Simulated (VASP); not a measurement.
Hf2SiO4: single point with PBE

Hf2SiO4:

```
Hf Si O
1.0
     2.74868   -2.78908    0.30165
     2.74868    2.78908    0.30165
    -1.84977    0.00000    5.23454
Hf Si O
2 1 4
Direct
  0.74024 0.74024 0.32634
  0.25976 0.25976 0.67366
  0.00000 0.00000 0.00000
  0.00000 0.50000 0.00000
  0.27057 0.72943 0.50000
  0.50000 0.00000 0.00000
  0.72943 0.27057 0.50000
```

The cell was generated, and may not be a known phase.

| Item | Value |
| --- | --- |
| Program | VASP 6.6.1 |
| Task | single point |
| Functional | PBE |
| Potentials or basis | VASP PAW PBE potentials, release 64 (Hf_pv, Si, O) |
| Cutoff | 600 eV |
| k mesh | 5 × 5 × 3 |
| Occupations | gaussian, width 0.2 eV |
| Spin | no spin polarisation |

- Pressure: -2.1 GPa
- Largest force: 0.087 eV/Å
- Band gap on the k mesh: 0.16 eV (least direct gap 0.18 eV)

Forces on the atoms (eV/Å):
```
Hf   0.041  0.000  0.077
Hf  -0.041  0.000 -0.077
Si   0.000  0.000  0.000
O    0.000  0.000  0.000
O    0.000  0.064  0.000
O    0.000  0.000  0.000
O    0.000 -0.064  0.000
```

Stress tensor (GPa, compression positive):
```
-1.99  0.00  0.39
 0.00 -2.47  0.00
 0.39  0.00 -1.87
```

Levels at points of the mesh, in eV from the valence-band top:
```
           k point  band 21  band 22  band 23  band 24  band 25  band 26  band 27  band 28
(0.00, 0.00, 0.00)    -4.55    -4.29    -4.13    -0.50     0.50     0.98     1.64     2.51
```

Run time: 71 s on 1 thread of Intel Xeon 8481C, on a shared host, peak memory 0.25 GiB.

Caveat: spin-orbit coupling is left out, which moves the levels of the heavy elements. A k mesh can miss the band edges.
